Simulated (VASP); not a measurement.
# Ir (P6_3/mmc) in VASP: a series of runs

The runs below take Ir through single point, with HSE06, PBE.

Program: VASP 6.6.1. These are calculated values, not measurements. Logs are shortened: lines on timing, memory, paths and dates and some standing lists are left out, and cuts for length are marked.

### 1 The cell of the first run

The structure is hexagonal, space group P6_3/mmc (No. 194). Conventional cell: a = 2.733 Å, b = 2.733 Å, c = 4.432 Å, α = 90.00°, β = 90.00°, γ = 120.00°. Ir (site symmetry -6m2) has 12 Ir at 2.72 to 2.73 Å within 3.6 Å.

This isn't the form of Ir at room conditions, which is fcc.

### 2 Single point, HSE06

POSCAR reads:

```
Ir
1.0
    2.7329117147      0.0000000000      0.0000000000
   -1.3664558574      2.3667709712      0.0000000000
    0.0000000000      0.0000000000      4.4323408426
Ir
2
Direct
    0.3333333333      0.6666666667      0.2500000000
    0.6666666667      0.3333333333      0.7500000000
```

INCAR.step1 reads:

```
SYSTEM = Ir
PREC = Accurate ; ENCUT = 520
EDIFF = 1E-5 ; ISMEAR = -1
SIGMA = 0.05 ; LREAL = .FALSE.
LASPH = .TRUE. ; NELM = 100
ALGO = Normal ; ISIF = 2
LWAVE = .TRUE. ; LCHARG = .FALSE.
NBANDS = 16 ; GGA = PE
```

INCAR.step2 reads:

```
SYSTEM = Ir
PREC = Accurate ; ENCUT = 520
EDIFF = 1E-6 ; ISMEAR = -1
SIGMA = 0.05 ; LREAL = .FALSE.
LASPH = .TRUE. ; NELM = 100
ALGO = Normal ; ISIF = 2
LWAVE = .FALSE. ; LCHARG = .FALSE.
GGA = PE ; LHFCALC = .TRUE.
HFSCREEN = 0.2079 ; PRECFOCK = Normal
NBANDS = 16 ; ISTART = 1
```

KPOINTS reads:

```
regular mesh
0
G
  6 6 4
  0 0 0
```

Potentials or basis: VASP PAW PBE potentials, release 64 (Ir).

Launch:

```bash
> cat potpaw_PBE.64/Ir/POTCAR > POTCAR
> cp INCAR.step1 INCAR
> mpirun -np 1 vasp_std > vasp.out
> cp INCAR.step2 INCAR
> mpirun -np 1 vasp_std > vasp.out
```

OUTCAR:

```text
SYSTEM = Ir
   PREC = Accurate
   ENCUT = 520
   EDIFF = 1E-6
   ISMEAR = -1
   LREAL = .FALSE.
   LASPH = .TRUE.
   NELM = 100
   ISIF = 2
   GGA = PE
   LHFCALC = .TRUE.
   HFSCREEN = 0.2079
   PRECFOCK = Normal
   ISTART = 1

 ion  position               nearest neighbor table
   1  0.333  0.667  0.250-   2 2.72   2 2.72   2 2.72   2 2.72   2 2.72   2 2.72
   2  0.667  0.333  0.750-   1 2.72   1 2.72   1 2.72   1 2.72   1 2.72   1 2.72

  LATTYP: Found a hexagonal cell.
 ALAT       =     2.7329117147
 C/A-ratio  =     1.6218382829

  Lattice vectors:

 A1 = (   2.7329117147,   0.0000000000,   0.0000000000)
 A2 = (  -1.3664558574,   2.3667709712,   0.0000000000)
 A3 = (   0.0000000000,   0.0000000000,   4.4323408426)

Analysis of symmetry for initial positions (statically):
=====================================================================
 Subroutine PRICEL returns:
 Original cell was already a primitive cell.

 Routine SETGRP: Setting up the symmetry group for a
 hexagonal supercell.

 Subroutine GETGRP returns: Found 24 space group operations
 (whereof 12 operations were pure point group operations)
 out of a pool of 24 trial point group operations.

The static configuration has the point symmetry D_3d.
 The point group associated with its full space group is D_6h.

Analysis of symmetry for dynamics (positions and initial velocities):
=====================================================================
 Subroutine PRICEL returns:
 Original cell was already a primitive cell.

 Routine SETGRP: Setting up the symmetry group for a
 hexagonal supercell.

 Subroutine GETGRP returns: Found 24 space group operations
 (whereof 12 operations were pure point group operations)
 out of a pool of 24 trial point group operations.

The dynamic configuration has the point symmetry D_3d.
 The point group associated with its full space group is D_6h.

 Subroutine INISYM returns: Found 24 space group operations
 (whereof 12 operations are pure point group operations),
 and found     1 'primitive' translations

----------------------------------------------------------------------------------------

                                     Primitive cell

  volume of cell :      28.6692

  direct lattice vectors                    reciprocal lattice vectors
     2.732911715  0.000000000  0.000000000     0.365910100  0.211258295  0.000000000
    -1.366455857  2.366770971  0.000000000     0.000000000  0.422516590  0.000000000
     0.000000000  0.000000000  4.432340843     0.000000000  0.000000000  0.225614418

  length of vectors
     2.732911715  2.732911715  4.432340843     0.422516590  0.422516590  0.225614418

  position of ions in fractional coordinates (direct lattice)
     0.333333333  0.666666667  0.250000000
     0.666666667  0.333333333  0.750000000

  ion indices of the primitive-cell ions
   primitive index   ion index
                 1           1
                 2           2

----------------------------------------------------------------------------------------

 KPOINTS: regular mesh

Automatic generation of k-mesh.
 Grid dimensions read from file:
 generate k-points for:    6    6    4

 Generating k-lattice:

  Cartesian coordinates                     Fractional coordinates (reciprocal lattice)
     0.060985017  0.035209716  0.000000000     0.166666667  0.000000000  0.000000000
     0.000000000  0.070419432  0.000000000     0.000000000  0.166666667  0.000000000
     0.000000000  0.000000000  0.056403605     0.000000000  0.000000000  0.250000000

  Length of vectors
     0.070419432  0.070419432  0.056403605

  Shift w.r.t. Gamma in fractional coordinates (k-lattice)
     0.000000000  0.000000000  0.000000000

 Subroutine IBZKPT returns following result:
 ===========================================

 Found     21 irreducible k-points:

 Following reciprocal coordinates:
            Coordinates               Weight
  0.000000  0.000000  0.000000      1.000000
  0.166667  0.000000  0.000000      6.000000
  0.333333  0.000000  0.000000      6.000000
  0.500000  0.000000  0.000000      3.000000
  0.166667  0.166667  0.000000      6.000000
  0.333333  0.166667  0.000000     12.000000
[... 13 lines left out ...]
  0.333333  0.166667  0.500000     12.000000
  0.333333  0.333333  0.500000      2.000000
   k-points           NKPTS =     21   k-points in BZ     NKDIM =    144   number of bands    NBANDS=     16
   number of dos      NEDOS =    301   number of ions     NIONS =      2
   total plane-waves  NPLWV =  14400
   dimension x,y,z NGX =    20 NGY =   20 NGZ =   36
   dimension x,y,z NGXF=    40 NGYF=   40 NGZF=   72
   ions per type =               2
   NGX,Y,Z   is equivalent  to a cutoff of  12.17, 12.17, 13.50 a.u.
   NGXF,Y,Z  is equivalent  to a cutoff of  24.33, 24.33, 27.01 a.u.
 SYSTEM =  Ir
   PREC   = accura    normal or accurate (medium, high low for compatibility)
   ISTART =      1    job   : 0-new  1-cont  2-samecut
   ICHARG =      0    charge: 1-file 2-atom 10-const
   ISPIN  =      1    spin polarized calculation?
   LNONCOLLINEAR =      F non collinear calculations
   LSORBIT =      F    spin-orbit coupling
   LASPH  =      T    aspherical Exc in radial PAW
   ENCUT  =  520.0 eV  38.22 Ry    6.18 a.u.   5.08  5.08  8.24*2*pi/ulx,y,z
   NELM   =    100;   NELMIN=  2; NELMDL=  0     # of ELM steps
   EDIFF  = 0.1E-05   stopping-criterion for ELM
   LREAL  =      F    real-space projection
   EDIFFG = 0.1E-04   stopping-criterion for IOM
   NSW    =      0    number of steps for IOM
   IBRION =     -1    ionic relax: 0-MD 1-quasi-New 2-CG
   NFREE  =      0    steps in history (QN), initial steepest desc. (CG)
   ISIF   =      2    stress and relaxation
   ISYM   =      3    0-nonsym 1-usesym 2-fastsym
   POTIM  = 0.5000    time-step for ionic-motion
   TEBEG  =    0.0;   TEEND  =   0.0 temperature during run
   PSTRESS=    0.0 pullay stress
   NELECT =      18.0000    total number of electrons
   NUPDOWN=      -1.0000    fix difference up-down
   EMIN   =  10.00;   EMAX   =-10.00  energy-range for DOS
   EFERMI =   0.00;   METHOD = LEGACY
   ISMEAR =    -1;   SIGMA  =   0.05  broadening in eV -4-tet -1-fermi 0-gaus
   EFERMI_NEDOS =   21; number of points for ismear=-14 and -15
   IALGO  =     38    algorithm
   IMIX   =      1    mixing-type and parameters
     AMIX     =   0.40;   BMIX     =  1.00
     AMIX_MAG =   1.60;   BMIX_MAG =  1.00
  volume/ion in A,a.u.               =      14.33        96.73
  Fermi-wavevector in a.u.,A,eV,Ry     =   1.401826  2.649066 26.737015  1.965115
  Thomas-Fermi vector in A             =   2.524648
   LORBIT       =      0    0 simple, 1 ext, 2 COOP (PROOUT), +10 PAW based schemes
   GGA     = PE    functional components
   LHFCALC =     T    Hartree Fock is set to
   PRECFOCK=normal    Normal, Fast or Accurate (Low or Medium for compatibility)
   ENCUT4O =  -1.0   cutoff for four orbital integrals eV
   NKREDX  =     1    reduce k-point grid by
   NKREDY  =     1    reduce k-point grid by
   NKREDZ  =     1    reduce k-point grid by
   AEXX    =    0.2500 exact exchange contribution
   HFSCREEN=    0.2079 screening length (either q_TF or 0.3 A-1)
   HFSCREENC=   0.2079 screening length for correlation (either q_TF or 0.3 A-1)
   ENCUTFOCK=  -1.0 apply spherical cutoff to Coloumb kernel
   IVDW    =     0    specifies the selected vdW correction
   LEPSILON=     F    determine dielectric tensor
   LRPA    =     F    only Hartree local field effects (RPA)
 non-spin polarized calculation
  energy-cutoff  :      520.00
  volume of cell :       28.67
 maximum number of plane-waves:       785
  NGX = 16; NGY = 16; NGZ = 28

 number of electron      18.0000000 magnetization

 Free energy of the ion-electron system (eV)
  ---------------------------------------------------
  ext. energy  EPLUGINS =         0.00000000
  ---------------------------------------------------
  free energy    TOTEN  =       -20.10582961 eV

  energy without entropy =      -20.09442445  energy(sigma->0) =      -20.10012703

 E-fermi :   9.6443     XC(G=0): -11.3021

 val. band max:        9.5990048623   @ k =   0.5000   0.0000   0.2500
 cond. band min:       9.8596208797   @ k =   0.3333   0.3333   0.0000
 fundamental gap:      0.2606160173
 Fermi energy:         9.6443226078

 k-point     1 :       0.0000    0.0000    0.0000
  band No.  band energies     occupation
      1      -2.2697      2.00000
      2       0.8935      2.00000
      3       5.2947      2.00000
      4       5.4604      2.00000
      5       5.4604      2.00000
      6       6.1678      2.00000
[... 8 lines left out ...]
     15      27.5924      0.00000
     16      28.7082      0.00000

 k-point     2 :       0.1667    0.0000    0.0000
  band No.  band energies     occupation
      1      -1.1400      2.00000
      2       1.7876      2.00000
      3       4.4162      2.00000
      4       5.4239      2.00000
      5       5.6019      2.00000
      6       6.4190      2.00000
[... 8 lines left out ...]
     15      28.4615      0.00000
     16      29.0092      0.00000

 k-point     3 :       0.3333    0.0000    0.0000
  band No.  band energies     occupation
      1       1.0412      2.00000
      2       1.9774      2.00000
      3       3.0442      2.00000
      4       4.8601      2.00000
      5       5.5024      2.00000
      6       5.7299      2.00000
[... 8 lines left out ...]
     15      24.9002      0.00000
     16      25.7810      0.00000

 k-point     4 :       0.5000    0.0000    0.0000
  band No.  band energies     occupation
      1       1.4641      2.00000
      2       1.6844      2.00000
      3       2.1895      2.00000
      4       5.1208      2.00000
      5       5.8206      2.00000
      6       6.0984      2.00000
[... 8 lines left out ...]
     15      22.3278      0.00000
     16      22.3980      0.00000
[... 267 lines left out ...]
 k-point    19 :       0.1667    0.1667    0.5000
  band No.  band energies     occupation
      1       2.0416      2.00000
      2       2.0416      2.00000
      3       3.9540      2.00000
      4       3.9540      2.00000
      5       4.8027      2.00000
      6       4.8027      2.00000
[... 8 lines left out ...]
     15      26.9034      0.00000
     16      26.9034      0.00000

 k-point    20 :       0.3333    0.1667    0.5000
  band No.  band energies     occupation
      1       1.9666      2.00000
      2       1.9666      2.00000
      3       3.7477      2.00000
      4       3.7477      2.00000
      5       5.8668      2.00000
      6       5.8668      2.00000
[... 8 lines left out ...]
     15      24.6093      0.00000
     16      24.6093      0.00000

 k-point    21 :       0.3333    0.3333    0.5000
  band No.  band energies     occupation
      1       2.8300      2.00000
      2       2.8300      2.00000
      3       3.8178      2.00000
      4       3.8178      2.00000
      5       5.2501      2.00000
      6       5.2501      2.00000
[... 8 lines left out ...]
     15      20.6970      0.00000
     16      20.6970      0.00000

------------------------ aborting loop because EDIFF is reached ----------------------------------------

  FORCE on cell =-STRESS in cart. coord.  units (eV):
  Direction    XX          YY          ZZ          XY          YZ          ZX
  --------------------------------------------------------------------------------------
  -------------------------------------------------------------------------------------
  Total       -0.5290511     -0.5290511     -2.0854959      0.0000000      0.0000000      0.0000000
  in kB      -29.5660444    -29.5660444   -116.5480295      0.0000000      0.0000000      0.0000000
  external PRESSURE =     -58.5600395 kB  Pullay stress =       0.0000000 kB

 VOLUME and BASIS-vectors are now :
 -----------------------------------------------------------------------------
  energy-cutoff  :      520.00
  volume of cell :       28.67
      direct lattice vectors                 reciprocal lattice vectors
     2.732911715  0.000000000  0.000000000     0.365910100  0.211258295  0.000000000
    -1.366455857  2.366770971  0.000000000     0.000000000  0.422516590  0.000000000
     0.000000000  0.000000000  4.432340843     0.000000000  0.000000000  0.225614418

 POSITION                                       TOTAL-FORCE (eV/Angst)
 -----------------------------------------------------------------------------------
     -0.00000      1.57785      1.10809         0.000000     -0.000000     -0.000000
      1.36646      0.78892      3.32426        -0.000000      0.000000      0.000000
 -----------------------------------------------------------------------------------
    total drift:                               -0.000000     -0.000000     -0.000000

  FREE ENERGIE OF THE ION-ELECTRON SYSTEM (eV)
  ---------------------------------------------------
  free  energy   TOTEN  =       -20.1058296142 eV

  energy  without entropy=      -20.0944244488  energy(sigma->0) =      -20.10012703
```

Run time: 23 min. Hardware: 1 thread of Intel Xeon Platinum 8488C (Sapphire Rapids), shared host; peak memory 0.26 GiB.

Results:

```yaml
Free_energy: -20.1058 eV
Pressure: -5.9 GPa
Band_gap_on_the_k_mesh: zero (bands 9 and 10 overlap by 3.90 eV)
```

Stress tensor (GPa, compression positive):
```
 -2.96   0.00   0.00
  0.00  -2.96   0.00
  0.00   0.00 -11.65
```

Caveat: the k points lie up to 0.44 Å⁻¹ apart, too coarse for converged energies and pressures of a metal; the PAW data sets were made with another functional, which shifts forces and pressure a little; spin-orbit coupling is left out, which moves the levels of the heavy elements.

### 3 Single point, HSE06

This run uses another cell than the first one, of 14.63 Å³/atom.

POSCAR reads:

```
Ir
1.0
    2.7513778946      0.0000000000      0.0000000000
   -1.3756889473      2.3827631521      0.0000000000
    0.0000000000      0.0000000000      4.4622900000
Ir
2
Direct
    0.3333333333      0.6666666667      0.2500000000
    0.6666666667      0.3333333333      0.7500000000
```

INCAR.step1 reads:

```
SYSTEM = Ir
PREC     = Accurate       ! precision mode
ENCUT    = 520            ! plane-wave cutoff, eV
EDIFF    = 1E-5           ! SCF threshold, eV
ISMEAR   = -1             ! smearing method
SIGMA    = 0.05           ! smearing width, eV
LREAL    = .FALSE.        ! projectors in reciprocal space
LASPH    = .TRUE.         ! aspherical terms in the spheres
NELM     = 100            ! most SCF steps
ALGO     = Normal         ! electronic algorithm
ISIF     = 2              ! what is computed and relaxed
LWAVE    = .TRUE.         ! write WAVECAR
LCHARG   = .FALSE.        ! write CHGCAR
NBANDS   = 16             ! bands
GGA      = PE             ! functional
```

INCAR.step2 reads:

```
SYSTEM = Ir
PREC     = Accurate       ! precision mode
ENCUT    = 520            ! plane-wave cutoff, eV
EDIFF    = 1E-6           ! SCF threshold, eV
ISMEAR   = -1             ! smearing method
SIGMA    = 0.05           ! smearing width, eV
LREAL    = .FALSE.        ! projectors in reciprocal space
LASPH    = .TRUE.         ! aspherical terms in the spheres
NELM     = 100            ! most SCF steps
ALGO     = Normal         ! electronic algorithm
ISIF     = 2              ! what is computed and relaxed
LWAVE    = .FALSE.        ! write WAVECAR
LCHARG   = .FALSE.        ! write CHGCAR
GGA      = PE             ! functional
LHFCALC  = .TRUE.         ! exact exchange
HFSCREEN = 0.2079         ! screening, 1/A
PRECFOCK = Normal       
NBANDS   = 16             ! bands
ISTART   = 1
```

KPOINTS reads:

```
Automatic mesh
0
G
  6 6 4
  0 0 0
```

Potentials or basis: VASP PAW PBE potentials, release 64 (Ir).

Launch:

```bash
> cat potpaw_PBE.64/Ir/POTCAR > POTCAR
> cp INCAR.step1 INCAR
> mpirun -np 1 vasp_std > vasp.out
> cp INCAR.step2 INCAR
> mpirun -np 1 vasp_std > vasp.out
```

It took 24 min on 1 thread of Intel Xeon Platinum 8488C (Sapphire Rapids), shared host; peak memory 0.26 GiB.

The run converged. Its results:

* Free energy: -20.0718 eV
* Pressure: -12.8 GPa
* Band gap on the k mesh: zero (bands 9 and 10 overlap by 3.78 eV)

Stress tensor (GPa, compression positive):
```
-10.01   0.00   0.00
  0.00 -10.01   0.00
  0.00   0.00 -18.47
```

Levels at points of the mesh, in eV from the Fermi level:
```
           k point  band 6  band 7  band 8  band 9  band 10  band 11  band 12  band 13
(0.00, 0.00, 0.00)   -3.38   -3.38   -2.56   -2.56    -0.61     0.69     0.69     8.09
(0.50, 0.00, 0.00)   -3.45   -3.13    1.03    1.29     1.45     3.48     5.14     9.36
(0.00, 0.00, 0.50)   -4.21   -4.21   -4.21   -0.32    -0.32    -0.32    -0.32    14.99
(0.50, 0.00, 0.50)   -2.19   -0.77   -0.77    1.32     1.32     2.51     2.51     8.73
```

Caveat: the k points lie up to 0.44 Å⁻¹ apart, too coarse for converged energies and pressures of a metal; the PAW data sets were made with another functional, which shifts forces and pressure a little; spin-orbit coupling is left out, which moves the levels of the heavy elements.

### 4 Single point, PBE

This run uses another cell than the first one, of 14.63 Å³/atom.

INCAR reads:

```
PREC = Accurate
ENCUT = 500
EDIFF = 1E-6
ISMEAR = -1
SIGMA = 0.05
LREAL = False
LASPH = True
NELM = 120
ALGO = Normal
ISIF = 2
LWAVE = False
LCHARG = True
GGA = PE
LELF = True
LVHAR = True
NBANDS = 16
GGA_COMPAT = False
```

KPOINTS reads:

```
Automatic mesh
0
Gamma
  11 11 6
```

POSCAR reads:

```
Ir
1.0
    2.8081133047      0.0000000000      0.0000000000
   -1.4040566524      2.4318974586      0.0000000000
    0.0000000000      0.0000000000      4.2837984000
Ir
2
Direct
    0.3333333333      0.6666666667      0.2500000000
    0.6666666667      0.3333333333      0.7500000000
```

Launch:

```bash
> cat potpaw_PBE.64/Ir/POTCAR > POTCAR
> mpirun -np 1 vasp_std > vasp.out
```

Wall time 37 s (1 thread of Intel Xeon 8259CL, shared host); peak memory 0.15 GiB.

The run converged. Its results:

```yaml
Free_energy: -17.4682 eV
Pressure: 0.9 GPa
Band_gap_on_the_k_mesh: zero (bands 9 and 10 overlap by 2.87 eV)
```

Stress tensor (GPa, compression positive):
```
-5.11  0.00  0.00
 0.00 -5.11  0.00
 0.00  0.00 13.03
```

Levels at points of the mesh, in eV from the Fermi level:
| k point | band 5 | band 6 | band 7 | band 8 | band 9 | band 10 | band 11 | band 12 | band 13 | band 14 |
| --- | --- | --- | --- | --- | --- | --- | --- | --- | --- | --- |
| (0.00, 0.00, 0.00) | -3.23 | -2.98 | -2.98 | -2.83 | -2.83 | -0.16 | 0.19 | 0.19 | 7.56 | 13.93 |
| (0.00, 0.00, 0.50) | -4.04 | -4.04 | -4.02 | -4.02 | -0.46 | -0.46 | -0.46 | -0.46 | 13.59 | 13.59 |

Caveat: the stress differs along the axes, from -5 to 13 GPa; spin-orbit coupling is left out, which moves the levels of the heavy elements.

(Part 1 of 2 ends here.)

The gap in the log of VASP goes by the Fermi energy; the results here count the filled bands.